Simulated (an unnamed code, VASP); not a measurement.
# One calculation of Nb2InSe, two programs

Contents of INCAR:

```
  ALGO = Normal
  EDIFF = 1E-7
  EDIFFG = -0.04
  ENCUT = 600
  GGA = PE
  IBRION = 2
  ISIF = 3
  ISMEAR = 0
  LASPH = T
  LCHARG = F
  LREAL = F
  LWAVE = F
  NELM = 80
  NSW = 90
  PREC = Accurate
  SIGMA = 0.1
```

File KPOINTS:

```
k-points
0
Gamma
  6 6 4
```

POSCAR

```
Nb2InSe
1.0
    4.0338451800      0.0000000000      0.0000000000
   -2.0169225900      3.4934124000      0.0000000000
    0.0000000000      0.0000000000      6.0188943000
Nb In Se
2 1 1
Direct
    0.6666666700      0.3333333300      0.7352612600
    0.6666666700      0.3333333300      0.2647387400
    0.0000000000      0.0000000000      0.0000000000
    0.3333333300      0.6666666700      0.5000000000
```

Input for the unnamed code:

```yaml
crystal:
  lattice:
    - [4.03384518, 0.0, 0.0]
    - [-2.01692259, 3.4934124, 0.0]
    - [0.0, 0.0, 6.0188943]
  atoms:
    - { symbol: Nb, position: [0.66666667, 0.33333333, 0.73526126] }
    - { symbol: Nb, position: [0.66666667, 0.33333333, 0.26473874] }
    - { symbol: In, position: [0.0, 0.0, 0.0] }
    - { symbol: Se, position: [0.33333333, 0.66666667, 0.5] }
basis:
  ecutwfc: 420
kpoints:
  mp_grid: { grid: [6, 6, 4] }
hamiltonian:
  xc: pbe
scf:
  occupations: { method: gaussian, width: 0.1 }
  lower_state_search: "off"
output:
  forces: true
  stress: true
  eigenvalues: true
relax:
  adjacent_minimum: "off"
  f_tol: 0.04
  max_steps: 70
  cell: { stress_tol: 0.4 }
```

Change from the starting cell: species swapped into the Mn2SbAs type (P-6m2, No. 187).

Alike in both runs: task relaxation of cell and atoms; functional PBE; k mesh 6 × 6 × 4; occupations gaussian, width 0.1 eV; no spin polarisation.

|  | VASP | unnamed code |
| --- | --- | --- |
| version | VASP 6.6.1 | unnamed code |
| potentials or method | VASP PAW PBE potentials, release 64 (Nb_sv, In_d, Se) | scalar-relativistic, plane waves, PAW |
| plane-wave cutoff (eV) | 600 | 420 |
| valence electrons in the cell | 45 | 55 |

```csv
,VASP,unnamed code,unnamed code less VASP
"gap on the k mesh at the Fermi level, each at its own relaxed structure (eV)",none,none,-
relaxed volume (Å³/atom),18.99,19.05,+0.062
relaxed length of the cell vector where the two differ most in proportion (Å),8.459,8.487,+0.0277
```

A gap of «none» marks a metal or a gap that the smearing closes. VASP's potentials hold 45 valence electrons a cell and the unnamed code's 55, so a difference there can come from the potentials and not from the codes.

How long it took:

- unnamed code: 190 s of wall time on 1 thread of an Arm Neoverse N1, started by `dft run input.yaml --threads 1 --pin off --max-ram 2560MiB --backend cpu --events-out ev --progress --plain --runs-dir out`.

Each time is that of a single run on a host shared with other jobs, which can slow it. The unnamed code's time covers its whole relaxation, of 16 steps. The unnamed code was a development build. These times show the scale of the cost.
